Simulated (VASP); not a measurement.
# AlAs in VASP: a series of runs

AlAs is run at these levels: PBE+D3(BJ); tasks: single point.

Everything below comes from runs of VASP 6.6.1. Logs are shortened: lines on timing, memory, paths and dates and some standing lists are left out, and cuts for length are marked.

### Step 1. The cell of the first run

The cell holds a slab with vacuum, 4 atoms: a = 4.038 Å, b = 4.038 Å, c = 18.417 Å, α = 90.00°, β = 90.00°, γ = 120.00°.

### Step 2. Single point, PBE+D3(BJ) (layers slid over each other)

Input file INCAR:

```
SYSTEM = AlAs
PREC = Accurate
ENCUT = 400
EDIFF = 1E-6
ISMEAR = 0
SIGMA = 0.05
LREAL = .False.
LASPH = .True.
NELM = 120
ALGO = Normal
ISIF = 2
LWAVE = .False.
LCHARG = .False.
LDIPOL = .True.
IDIPOL = 3
DIPOL = 0.5 0.5 0.372
GGA = PE
IVDW = 12
NBANDS = 16
GGA_COMPAT = .False.
NELMDL = -8
```

Input file KPOINTS:

```
Automatic mesh
0
Gamma
  9 9 1
  0 0 0
```

Input file POSCAR:

```
AlAs
1.0
    4.0381638196      0.0000000000      0.0000000000
   -2.0190819098      3.4971524524      0.0000000000
    0.0000000000      0.0000000000     18.4172774201
Al As
2 2
Direct
    0.3333333333      0.6666666667      0.2692384220
    0.8888888889      0.1111111111      0.4999260863
    0.6666666667      0.3333333333      0.2443357885
    0.5555555556      0.4444444444      0.4750234527
```

Potentials or basis: VASP PAW PBE potentials, release 64 (Al, As).

On the command line:

```console
$ cat potpaw_PBE.64/Al/POTCAR potpaw_PBE.64/As/POTCAR > POTCAR
$ mpirun -np 1 vasp_std > vasp.out
```

OUTCAR:

```text
SYSTEM = AlAs
   PREC = Accurate
   ENCUT = 400
   EDIFF = 1E-6
   ISMEAR = 0
   LREAL = .False.
   LASPH = .True.
   NELM = 120
   ISIF = 2
   GGA = PE
   IVDW = 12
   NELMDL = -8
 IVDW          = 12

 ion  position               nearest neighbor table
   1  0.333  0.667  0.269-   3 2.38   3 2.38   3 2.38
   2  0.889  0.111  0.500-   4 2.38   4 2.38   4 2.38
   3  0.667  0.333  0.244-   1 2.38   1 2.38   1 2.38
   4  0.556  0.444  0.475-   2 2.38   2 2.38   2 2.38

  LATTYP: Found a hexagonal cell.
 ALAT       =     4.0381638196
 C/A-ratio  =     4.5608049210

  Lattice vectors:

 A1 = (   4.0381638196,   0.0000000000,   0.0000000000)
 A2 = (  -2.0190819098,   3.4971524524,   0.0000000000)
 A3 = (   0.0000000000,   0.0000000000,  18.4172774201)

Analysis of symmetry for initial positions (statically):
=====================================================================
 Subroutine PRICEL returns:
 Original cell was already a primitive cell.

 Routine SETGRP: Setting up the symmetry group for a
 hexagonal supercell.

 Subroutine GETGRP returns: Found  2 space group operations
 (whereof  2 operations were pure point group operations)
 out of a pool of 24 trial point group operations.

The static configuration has the point symmetry C_1h.

Analysis of symmetry for dynamics (positions and initial velocities):
=====================================================================
 Subroutine PRICEL returns:
 Original cell was already a primitive cell.

 Routine SETGRP: Setting up the symmetry group for a
 hexagonal supercell.

 Subroutine GETGRP returns: Found  2 space group operations
 (whereof  2 operations were pure point group operations)
 out of a pool of 24 trial point group operations.

The dynamic configuration has the point symmetry C_1h.

 Subroutine INISYM returns: Found  2 space group operations
 (whereof  2 operations are pure point group operations),
 and found     1 'primitive' translations

----------------------------------------------------------------------------------------

                                     Primitive cell

  volume of cell :     260.0902

  direct lattice vectors                    reciprocal lattice vectors
     4.038163820  0.000000000  0.000000000     0.247637304  0.142973464  0.000000000
    -2.019081910  3.497152452  0.000000000     0.000000000  0.285946928  0.000000000
     0.000000000  0.000000000 18.417277420     0.000000000  0.000000000  0.054296842

  length of vectors
     4.038163820  4.038163820 18.417277420     0.285946928  0.285946928  0.054296842

  position of ions in fractional coordinates (direct lattice)
     0.333333333  0.666666667  0.269238422
     0.888888889  0.111111111  0.499926086
     0.666666667  0.333333333  0.244335789
     0.555555556  0.444444444  0.475023453

  ion indices of the primitive-cell ions
   primitive index   ion index
                 1           1
                 2           2
                 3           3
                 4           4

----------------------------------------------------------------------------------------

 KPOINTS: Automatic mesh

Automatic generation of k-mesh.
 Grid dimensions read from file:
 generate k-points for:    9    9    1

 Generating k-lattice:

  Cartesian coordinates                     Fractional coordinates (reciprocal lattice)
     0.027515256  0.015885940  0.000000000     0.111111111  0.000000000  0.000000000
     0.000000000  0.031771881  0.000000000     0.000000000  0.111111111  0.000000000
     0.000000000  0.000000000  0.054296842     0.000000000  0.000000000  1.000000000

  Length of vectors
     0.031771881  0.031771881  0.054296842

  Shift w.r.t. Gamma in fractional coordinates (k-lattice)
     0.000000000  0.000000000  0.000000000

 Subroutine IBZKPT returns following result:
 ===========================================

 Found     25 irreducible k-points:

 Following reciprocal coordinates:
            Coordinates               Weight
  0.000000  0.000000  0.000000      1.000000
  0.111111  0.000000  0.000000      4.000000
 -0.111111  0.111111  0.000000      2.000000
  0.222222  0.000000  0.000000      4.000000
 -0.222222  0.222222  0.000000      2.000000
  0.333333  0.000000  0.000000      4.000000
[... 16 lines left out ...]
 -0.222222 -0.444444  0.000000      4.000000
  0.444444  0.333333  0.000000      4.000000
   k-points           NKPTS =     25   k-points in BZ     NKDIM =     25   number of bands    NBANDS=     16
   number of dos      NEDOS =    301   number of ions     NIONS =      4
   total plane-waves  NPLWV =  94080
   dimension x,y,z NGX =    28 NGY =   28 NGZ =  120
   dimension x,y,z NGXF=    56 NGYF=   56 NGZF=  240
   ions per type =               2   2
   NGX,Y,Z   is equivalent  to a cutoff of  11.53, 11.53, 10.83 a.u.
   NGXF,Y,Z  is equivalent  to a cutoff of  23.05, 23.05, 21.66 a.u.
 SYSTEM =  AlAs
   PREC   = accura    normal or accurate (medium, high low for compatibility)
   ISTART =      0    job   : 0-new  1-cont  2-samecut
   ICHARG =      2    charge: 1-file 2-atom 10-const
   ISPIN  =      1    spin polarized calculation?
   LNONCOLLINEAR =      F non collinear calculations
   LSORBIT =      F    spin-orbit coupling
   LASPH  =      T    aspherical Exc in radial PAW
   ENCUT  =  400.0 eV  29.40 Ry    5.42 a.u.   6.59  6.59 30.03*2*pi/ulx,y,z
   NELM   =    120;   NELMIN=  2; NELMDL= -8     # of ELM steps
   EDIFF  = 0.1E-05   stopping-criterion for ELM
   LREAL  =      F    real-space projection
   EDIFFG = 0.1E-04   stopping-criterion for IOM
   NSW    =      0    number of steps for IOM
   IBRION =     -1    ionic relax: 0-MD 1-quasi-New 2-CG
   NFREE  =      0    steps in history (QN), initial steepest desc. (CG)
   ISIF   =      2    stress and relaxation
   ISYM   =      2    0-nonsym 1-usesym 2-fastsym
   POTIM  = 0.5000    time-step for ionic-motion
   TEBEG  =    0.0;   TEEND  =   0.0 temperature during run
   PSTRESS=    0.0 pullay stress
   NELECT =      16.0000    total number of electrons
   NUPDOWN=      -1.0000    fix difference up-down
   EMIN   =  10.00;   EMAX   =-10.00  energy-range for DOS
   EFERMI =   0.00;   METHOD = LEGACY
   ISMEAR =     0;   SIGMA  =   0.05  broadening in eV -4-tet -1-fermi 0-gaus
   EFERMI_NEDOS =   21; number of points for ismear=-14 and -15
   IALGO  =     38    algorithm
   IMIX   =      4    mixing-type and parameters
     AMIX     =   0.40;   BMIX     =  1.00
     AMIX_MAG =   1.60;   BMIX_MAG =  1.00
  volume/ion in A,a.u.               =      65.02       438.79
  Fermi-wavevector in a.u.,A,eV,Ry     =   0.646259  1.221253  5.682489  0.417651
  Thomas-Fermi vector in A             =   1.714184
   LORBIT       =      0    0 simple, 1 ext, 2 COOP (PROOUT), +10 PAW based schemes
   GGA     = PE    functional components
   LHFCALC =     F    Hartree Fock is set to
   AEXX    =    0.0000 exact exchange contribution
   IVDW    =    12    specifies the selected vdW correction
   LEPSILON=     F    determine dielectric tensor
   LRPA    =     F    only Hartree local field effects (RPA)
 non-spin polarized calculation
 Gauss-broadening in eV      SIGMA  =   0.05
  energy-cutoff  :      400.00
  volume of cell :      260.09
 maximum number of plane-waves:      4789
   NGX = 13   NGY = 13   NGZ = 61

 number of electron      16.0000000 magnetization

 dipolmoment           0.000000      0.000000     -0.122495 electrons x Angstroem

 Free energy of the ion-electron system (eV)
  ---------------------------------------------------
  ext. energy  EPLUGINS =         0.00000000
  ---------------------------------------------------
  free energy    TOTEN  =       -16.74958795 eV

  energy without entropy =      -16.74958795  energy(sigma->0) =      -16.74958795

 E-fermi :  -1.3270     XC(G=0):  -4.0910

 val. band max:       -1.5918353182   @ k =   0.3333   0.3333   0.0000
 cond. band min:      -0.6837211891   @ k =   0.0000   0.0000   0.0000
 fundamental gap:      0.9081141291
 Fermi energy:        -1.3269685787

 k-point     1 :       0.0000    0.0000    0.0000
  band No.  band energies     occupation
      1     -13.3779      2.00000
      2     -12.5679      2.00000
      3      -4.8143      2.00000
      4      -3.5237      2.00000
      5      -3.0277      2.00000
      6      -3.0221      2.00000
[... 8 lines left out ...]
     15       3.0666      0.00000
     16       3.0695      0.00000

 k-point     2 :       0.1111    0.0000    0.0000
  band No.  band energies     occupation
      1     -13.2787      2.00000
      2     -12.4687      2.00000
      3      -4.7439      2.00000
      4      -4.0053      2.00000
      5      -3.4159      2.00000
      6      -3.1990      2.00000
[... 8 lines left out ...]
     15       3.0364      0.00000
     16       3.2440      0.00000

 k-point     3 :      -0.1111    0.1111    0.0000
  band No.  band energies     occupation
      1     -13.2786      2.00000
      2     -12.4687      2.00000
      3      -4.7395      2.00000
      4      -4.0236      2.00000
      5      -3.4040      2.00000
      6      -3.1953      2.00000
[... 8 lines left out ...]
     15       3.0555      0.00000
     16       3.1944      0.00000

 k-point     4 :       0.2222    0.0000    0.0000
  band No.  band energies     occupation
      1     -13.0002      2.00000
      2     -12.1905      2.00000
      3      -5.5239      2.00000
      4      -4.7811      2.00000
      5      -4.1317      2.00000
      6      -3.5660      2.00000
[... 8 lines left out ...]
     15       3.7406      0.00000
     16       3.8248      0.00000
[... 324 lines left out ...]
 k-point    22 :       0.3333    0.2222    0.0000
  band No.  band energies     occupation
      1     -12.1678      2.00000
      2     -11.3594      2.00000
      3      -7.3900      2.00000
      4      -6.6010      2.00000
      5      -5.3313      2.00000
      6      -4.5327      2.00000
[... 8 lines left out ...]
     15       4.2965      0.00000
     16       4.8434      0.00000

 k-point    23 :      -0.2222   -0.4444    0.0000
  band No.  band energies     occupation
      1     -12.1673      2.00000
      2     -11.3596      2.00000
      3      -7.3936      2.00000
      4      -6.5983      2.00000
      5      -5.3329      2.00000
      6      -4.5313      2.00000
[... 8 lines left out ...]
     15       4.3908      0.00000
     16       4.8753      0.00000

 k-point    24 :       0.4444    0.3333    0.0000
  band No.  band energies     occupation
      1     -12.1665      2.00000
      2     -11.3599      2.00000
      3      -7.3968      2.00000
      4      -6.5983      2.00000
      5      -5.3336      2.00000
      6      -4.5280      2.00000
[... 8 lines left out ...]
     15       4.1871      0.00000
     16       4.9189      0.00000

 [... further k-points ...]

------------------------ aborting loop because EDIFF is reached ----------------------------------------

 vacuum level on the upper side and lower side of the slab       (xc-potential included)        -0.776         0.739

 Edisp (eV)   -0.70903

 E8    (eV) :    -0.3183

  FORCE on cell =-STRESS in cart. coord.  units (eV):
  Direction    XX          YY          ZZ          XY          YZ          ZX
  --------------------------------------------------------------------------------------
  -------------------------------------------------------------------------------------
  Total       0.03596    -0.04801    -0.22143    -0.07272     0.15253    -0.26418
  in kB       0.22153    -0.29575    -1.36400    -0.44798     0.93957    -1.62739
  external pressure =       -0.48 kB  Pullay stress =        0.00 kB

 VOLUME and BASIS-vectors are now :
 -----------------------------------------------------------------------------
  energy-cutoff  :      400.00
  volume of cell :      260.09
      direct lattice vectors                 reciprocal lattice vectors
     4.038163820  0.000000000  0.000000000     0.247637304  0.142973464  0.000000000
    -2.019081910  3.497152452  0.000000000     0.000000000  0.285946928  0.000000000
     0.000000000  0.000000000 18.417277420     0.000000000  0.000000000  0.054296842

 POSITION                                       TOTAL-FORCE (eV/Angst)
 -----------------------------------------------------------------------------------
     -0.00000      2.33143      4.95864         0.002777     -0.001603      0.090131
      3.36514      0.38857      9.20728         0.016231     -0.009371      0.016059
      2.01908      1.16572      4.50000         0.061574     -0.035550     -0.030693
      1.34605      1.55429      8.74864        -0.080582      0.046524     -0.075497
 -----------------------------------------------------------------------------------
    total drift:                               -0.000041      0.000023     -0.000022

  FREE ENERGIE OF THE ION-ELECTRON SYSTEM (eV)
  ---------------------------------------------------
  free  energy   TOTEN  =       -17.4586147164 eV

  energy  without entropy=      -17.4586147164  energy(sigma->0) =      -17.45861472

 vacuum level on the upper side and lower side of the slab         2.327         3.911
```

Run time: 1.8 min. Hardware: 1 thread of Intel Xeon 8481C, shared host; peak memory 0.32 GiB.

What came out:

* Free energy: -17.4586 eV
* Largest force: 0.120 eV/Å
* Band gap on the k mesh: 0.91 eV (least direct gap 1.21 eV)
* Dispersion energy per atom: -0.177 eV

Forces on the atoms (eV/Å):
```
Al   0.003 -0.002  0.090
Al   0.016 -0.009  0.016
As   0.062 -0.036 -0.031
As  -0.081  0.047 -0.075
```

Caveat: the cell differs from its parent crystal (layers slid over each other).

(Part 1 of 3 ends here.)
